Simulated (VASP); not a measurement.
# Mg3Cd5O8: relaxation of cell and atoms with PBEsol

Mg3Cd5O8:

```xyz
16
Lattice="-4.5183 4.5183 0.0000 -4.5183 0.0000 4.5183 0.0000 4.5183 4.5183" Properties=species:S:1:pos:R:3 pbc="T T T"
Mg    0.0000    0.0000    0.0000
Mg   -2.2591    2.2591    0.0000
Mg   -2.2591    0.0000    2.2591
Cd    0.0000    2.2591    2.2591
Cd   -4.5183    2.2591    2.2591
Cd   -2.2591    4.5183    2.2591
Cd   -2.2591    2.2591    4.5183
Cd   -4.5183    4.5183    4.5183
O    -6.7774    6.7774    6.7774
O    -4.5183    4.5183    6.7774
O    -4.5183    6.7774    4.5183
O    -6.7774    4.5183    4.5183
O    -2.2591    4.5183    4.5183
O    -4.5183    2.2591    4.5183
O    -4.5183    4.5183    2.2591
O    -2.2591    2.2591    2.2591
```

```yaml
Program: VASP 6.6.1
Task: relaxation of cell and atoms
Functional: PBEsol
Potentials_or_basis: VASP PAW PBE potentials, release 64 (Mg, Cd, O)
Cutoff: 600 eV
k_mesh: 4 × 4 × 4
Occupations: gaussian, width 0.1 eV
Spin: no spin polarisation
Dipole_correction: no
Further_INCAR_settings: ALGO = Normal; EDIFF = 1e-07; IBRION = 2; EDIFFG = -0.05; NSW = 100; ISIF = 3
```

```json
{
 "Relaxed volume": "11.71 Å³/atom",
 "Relaxed cell": "a = 6.400 Å, b = 6.400 Å, c = 6.447 Å, α = 60.24°, β = 60.24°, γ = 60.00°",
 "Space group after relaxing (to 0.1 Å)": "R-3m (No. 166)",
 "Energy gained by relaxing": "71.6 meV/atom",
 "Ionic steps": "8",
 "Pressure after relaxing": "0.1 GPa",
 "Largest force after relaxing": "0.040 eV/Å",
 "Band gap on the k mesh": "0.15 eV"
}
```

Forces in eV/Å, atoms in the order of the input:
```
Mg   0.000  0.000  0.000
Mg   0.000  0.000  0.000
Mg   0.000  0.000  0.000
Cd   0.000  0.000  0.000
Cd   0.000  0.000  0.000
Cd   0.000  0.000  0.000
Cd   0.000  0.000  0.000
Cd   0.000  0.000  0.000
O    0.000  0.009  0.009
O    0.009  0.000  0.009
O    0.009  0.009  0.000
O    0.023  0.023  0.023
O   -0.023 -0.023 -0.023
O   -0.009 -0.009  0.000
O   -0.009  0.000 -0.009
O    0.000 -0.009 -0.009
```

The path:
```tsv
step	energy change (eV)	largest force (eV/Å)	pressure (GPa)	volume (Å³)
1	0.0000	2.2155	6.47	184.48
2	-0.8326	0.5339	-5.92	197.19
3	-0.8367	0.6372	-5.22	196.25
4	-1.1317	0.1279	-0.76	188.69
5	-1.1385	0.0908	0.13	187.41
6	-1.1429	0.0819	0.00	187.53
7	-1.1446	0.0726	-0.13	187.66
8	-1.1452	0.0405	0.12	187.37
```

Final structure:
```
CELL_PARAMETERS angstrom
-4.52514 4.52514 0.00000
-4.52514 0.00000 4.52514
0.03328 4.55842 4.55842
ATOMIC_POSITIONS crystal
Mg 0.00000 0.00000 0.00000
Mg 0.50000 0.00000 0.00000
Mg 0.00000 0.50000 0.00000
Cd 0.00000 0.00000 0.50000
Cd 0.50000 0.50000 0.00000
Cd 0.50000 0.00000 0.50000
Cd 0.00000 0.50000 0.50000
Cd 0.50000 0.50000 0.50000
O 0.74998 0.74998 0.77249
O 0.22756 0.74998 0.77249
O 0.74998 0.22756 0.77249
O 0.75993 0.75993 0.22021
O 0.24007 0.24007 0.77979
O 0.25002 0.77244 0.22751
O 0.77244 0.25002 0.22751
O 0.25002 0.25002 0.22751
```

Levels at points of the mesh, in eV from the valence-band top:
| k point | band 53 | band 54 | band 55 | band 56 | band 57 | band 58 | band 59 | band 60 | band 61 | band 62 |
| --- | --- | --- | --- | --- | --- | --- | --- | --- | --- | --- |
| (0.00, 0.00, 0.00) | -0.98 | -0.98 | -0.83 | 0.00 | 0.00 | 0.15 | 3.97 | 4.25 | 4.31 | 4.31 |
| (0.50, 0.00, 0.00) | -1.37 | -1.15 | -0.98 | -0.95 | -0.90 | 2.59 | 2.71 | 4.55 | 4.70 | 5.56 |
| (0.00, 0.00, 0.50) | -1.53 | -1.10 | -1.10 | -0.91 | -0.91 | 2.59 | 3.29 | 4.91 | 4.91 | 5.14 |
| (0.50, 0.50, 0.00) | -1.84 | -1.29 | -1.16 | -1.02 | -0.03 | 3.15 | 3.44 | 4.64 | 5.16 | 5.50 |

It took 37 min on 1 thread of Oxide Virtual Turin-like Processor, on a shared host, peak memory 0.51 GiB.

Caveat: semilocal functionals underestimate gaps, and a narrow one can read as zero; the PAW data sets were made with another functional, which shifts forces and pressure a little; the relaxation stopped at a loose force limit of 0.05 eV/Å, so its end isn't a converged minimum.
